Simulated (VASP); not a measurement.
Input of a VASP 6.6.1 run:

The input POSCAR:

```
TiH
1.0
    2.9523943185      0.0000000000      0.0000000000
    0.0000000000      2.9523943185      0.0000000000
    0.0000000000      0.0000000000      4.5757409125
Ti H
2 2
Direct
    0.5087100000      0.0064800000      0.5048300000
    0.9923500000      0.4862000000      0.0004100000
    0.0146500000      0.0155100000      0.2485000000
    0.0030900000      0.0058600000      0.7455500000
```

The input INCAR.step1:

```
SYSTEM = TiH
  ALGO = Normal
  EDIFF = 1E-4
  ENCUT = 520
  GGA = PE
  ISMEAR = -1
  LASPH = .TRUE.
  LCHARG = .FALSE.
  LREAL = .FALSE.
  LWAVE = .TRUE.
  NBANDS = 21
  NELM = 100
  PREC = Accurate
  SIGMA = 0.1
```

File INCAR.step2:

```
SYSTEM = TiH
  ALGO = Normal
  EDIFF = 1E-7
  ENCUT = 520
  ISIF = 2
  ISMEAR = -1
  ISTART = 1
  LASPH = .TRUE.
  LCHARG = .FALSE.
  LMIXTAU = .TRUE.
  LREAL = .FALSE.
  LWAVE = .FALSE.
  METAGGA = R2SCAN
  NBANDS = 21
  NELM = 100
  PREC = Accurate
  SIGMA = 0.1
```

Contents of KPOINTS:

```
k-points
0
G
  5 5 4
  0 0 0
```

Potentials or basis: VASP PAW PBE potentials, release 64 (Ti_sv, H).

Run with:

```console
$ cat potpaw_PBE.64/Ti_sv/POTCAR potpaw_PBE.64/H/POTCAR > POTCAR
$ cp INCAR.step1 INCAR
$ mpirun -np 1 vasp_std > vasp.out
$ cp INCAR.step2 INCAR
$ mpirun -np 1 vasp_std > vasp.out
```

**Question.** Estimate the band gap on the k mesh.

**Answer.** Zero (bands 13 and 14 overlap by 0.67 eV).

**Question.** What does it give for the pressure?

**Answer.** -0.3 GPa.

**Question.** Predict the largest force.

**Answer.** 0.844 eV/Å.

Stress tensor (GPa, compression positive):
```
 0.05 -0.11  0.87
-0.11 -0.10 -0.81
 0.87 -0.81 -0.75
```

Caveat: the k points lie up to 0.43 Å⁻¹ apart, too coarse for converged energies and pressures of a metal; the PAW data sets were made with another functional, which shifts forces and pressure a little.

Run time: a run of the r2SCAN single point behind this (4 atoms in its input) needed 1.9 min (wall time) on one MPI rank of Intel Xeon Platinum 8124M (Skylake/Cascade Lake). The host was shared, so the time is rough.
